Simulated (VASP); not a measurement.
Runs of VASP 6.6.1 on InF (zincblende type). Symmetry: F-43m, No. 216, cubic system. Conventional cell: a = 6.009 Å, b = 6.009 Å, c = 6.009 Å, α = 90.00°, β = 90.00°, γ = 90.00°. In (site symmetry -43m) has 4 F at 2.60 Å within 3.4 Å. Within 3.4 Å of F (site symmetry -43m) lie 4 In at 2.60 Å. 

```csv
task,level,spin,gap on the mesh (eV),pressure (GPa)
single point,PBEsol,off,1.85,-2.0
electric field gradients,PBEsol,off,1.85,-2.0
single point,PBE,off,1.92,-0.1
electric field gradients,r2SCAN,off,(a),-1.6
single point,PBE,"non-collinear, zero start, SOC",-,-0.1
```

Alike in all rows: potentials or basis VASP PAW PBE potentials, release 64 (In_d, F); cell as given; k mesh 13 × 13 × 13; cutoff (eV) 520; smearing fermi-dirac 0.05 eV.

Fill in the values left out.

(a) 2.06.

Caveats: spin-orbit coupling is left out, which moves the levels of the heavy elements (at least some runs); an odd mesh through Γ misses points on the zone boundary, where band edges can lie (at least some runs); the PAW data sets were made with another functional, which shifts forces and pressure a little (at least some runs).

A k mesh can miss the band edges, and rows without SOC leave out spin-orbit coupling on In.

Run times: 5 timed runs behind this (inputs of 2 atoms) took 25 s to 3.2 min of wall time each (median 28 s), on one MPI rank of Intel Xeon 6975P-C (Granite Rapids). For example: PBE single point, 25 s; PBEsol single point, 28 s; PBE single point with spin-orbit coupling, 3.2 min. This isn't a like-for-like benchmark. The hosts were shared with other jobs.
